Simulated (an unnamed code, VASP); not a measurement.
# AlGaN2 in VASP and in the unnamed code

File POSCAR:

```
AlGaN2
1.0
    2.9932928711      0.0000000000      0.0000000000
    0.0000000000      2.9932928711      0.0000000000
    0.0000000000      0.0000000000      4.2002807175
Al Ga N
1 1 2
Direct
    0.5000000000      0.5000000000      0.5000000000
    0.0000000000      0.0000000000      0.0000000000
    0.5000000000      0.0000000000      0.7385194560
    0.0000000000      0.5000000000      0.2614805440
```

Contents of INCAR.step1:

```
SYSTEM = AlGaN2
PREC     = Accurate       ! precision mode
ENCUT    = 520            ! plane-wave cutoff, eV
ISMEAR   = 0              ! smearing method
SIGMA    = 0.02           ! smearing width, eV
LREAL    = .False.        ! projectors in reciprocal space
LASPH    = .True.         ! aspherical terms in the spheres
NELM     = 100            ! most SCF steps
NBANDS   = 21             ! bands
GGA      = PE             ! functional
ALGO     = Normal         ! electronic algorithm
EDIFF    = 1E-4           ! SCF threshold, eV
LWAVE    = .True.         ! write WAVECAR
LCHARG   = .False.        ! write CHGCAR
```

File INCAR.step2:

```
SYSTEM = AlGaN2
PREC     = Accurate       ! precision mode
ENCUT    = 520            ! plane-wave cutoff, eV
EDIFF    = 1E-6           ! SCF threshold, eV
ISMEAR   = 0              ! smearing method
SIGMA    = 0.02           ! smearing width, eV
LREAL    = .False.        ! projectors in reciprocal space
LASPH    = .True.         ! aspherical terms in the spheres
NELM     = 100            ! most SCF steps
ALGO     = Normal         ! electronic algorithm
ISIF     = 2              ! what is computed and relaxed
LWAVE    = .False.        ! write WAVECAR
LCHARG   = .False.        ! write CHGCAR
METAGGA  = R2SCAN         ! meta-GGA
LMIXTAU  = .True.       
NBANDS   = 21             ! bands
ISTART   = 1
```

Contents of KPOINTS:

```
Automatic mesh
0
Gamma
  8 8 6
  0 0 0
```

Input for the unnamed code:

```yaml
crystal:
  lattice:
    - [2.9932928711, 0.0, 0.0]
    - [0.0, 2.9932928711, 0.0]
    - [0.0, 0.0, 4.2002807175]
  atoms:
    - { symbol: Al, position: [0.5, 0.5, 0.5] }
    - { symbol: Ga, position: [0.0, 0.0, 0.0] }
    - { symbol: "N", position: [0.5, 0.0, 0.738519456] }
    - { symbol: "N", position: [0.0, 0.5, 0.261480544] }
basis:
  ecutwfc: 500
kpoints:
  mp_grid: { grid: [8, 8, 6] }
  band_path: { path: [VBM, CBM], npoints: 2 }
hamiltonian:
  xc: r2scan
scf:
  occupations: { method: gaussian, width: 0.02 }
output:
  forces: true
  stress: true
  eigenvalues: true
checkpoint:
  read: start.run
  write: ck
  compress: false
  write_wavefunctions: false
  write_every: 100000
```

Alike in both runs: task single point; functional r2SCAN; k mesh 8 × 8 × 6; occupations gaussian, width 0.02 eV; no spin polarisation.

|  | VASP | unnamed code |
| --- | --- | --- |
| version | VASP 6.6.1 | unnamed code |
| potentials or method | VASP PAW PBE potentials, release 64 (Al, Ga_d, N) | scalar-relativistic, plane waves, PAW |
| plane-wave cutoff (eV) | 520 | 500 |
| valence electrons in the cell | 26 | 26 |

VASP gave:

* gap on the k mesh at the Fermi level (eV): 3.92
* least direct gap on the mesh (eV): 4.25
* rms of the force components (eV/Å): 0.042

Which values does the unnamed code return?

gap on the k mesh at the Fermi level (eV): 3.93; least direct gap on the mesh (eV): 4.25; rms of the force components (eV/Å): 0.002.

VASP's potentials were made for PBE, not for r2SCAN. Atom by atom the forces differ by 0.039 eV/Å (rms over components).

Cost of the runs:

- unnamed code: 8.3 s of wall time on 1 thread of an Intel Xeon 6975P-C (Granite Rapids), started by `dft run input.yaml --threads 1 --pin off --max-ram 2560MiB --backend cpu --events-out ev --progress --plain --runs-dir out`.

Each run was timed once on a shared host, so it is rough. A time includes anything else that the run computed. The unnamed code was a development build.
